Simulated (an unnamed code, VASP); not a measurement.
W2C: VASP beside the unnamed code

```
W C
1.0
     3.07005    0.00000    0.00000
    -1.53502    2.65874    0.00000
     0.00000    0.00000    4.67843
W C
2 1
Direct
  0.33333 0.66667 0.74633
  0.66667 0.33333 0.25367
  0.00000 0.00000 0.00000
```

Alike in both runs: task single point; functional PBE; k mesh 6 × 6 × 2; occupations gaussian, width 0.1 eV; no spin polarisation; Hubbard terms W d U = 7.0 eV.

```csv
,VASP,unnamed code
version,VASP 6.6.1,unnamed code
potentials or method,"VASP PAW PBE potentials, release 64 (W_sv, C_h)","scalar-relativistic, plane waves, PAW"
plane-wave cutoff (eV),1300,420
valence electrons in the cell,32,32
```

The unnamed code gave:

| Property | Result |
| --- | --- |
| gap on the k mesh at the Fermi level (eV) | none |
| pressure (GPa) | -1.5 |
| traceless stress, the component that is largest in VASP (GPa) | -4.75 |
| rms of the force components (eV/Å) | 0.067 |

Question: Which values does VASP return?

Answer: gap on the k mesh at the Fermi level (eV): none; pressure (GPa): 13.3; traceless stress, the component that is largest in VASP (GPa): -3.14; rms of the force components (eV/Å): 0.397.

The programs project onto different local orbitals, so the same U acts differently, and such runs can settle in different states. Atom by atom the forces differ by 0.464 eV/Å (rms over components). A gap of «none» marks a metal or a gap that the smearing closes. The unnamed code's warnings: filled band counts differ across k points.

The k mesh is coarse, so the values compare programs but aren't converged. Neither program's run includes spin-orbit coupling.

Time and hardware:

- unnamed code: 4.9 s of wall time on 1 thread (processor not recorded), started by `dft run input.yaml --threads 1 --pin off --max-ram 1331MiB --backend cpu --events-out ev --progress --plain --runs-dir out`.

Each time is that of a single run on a host shared with other jobs, which can slow it. A run may also have computed things that aren't shown. The unnamed code was a development build.
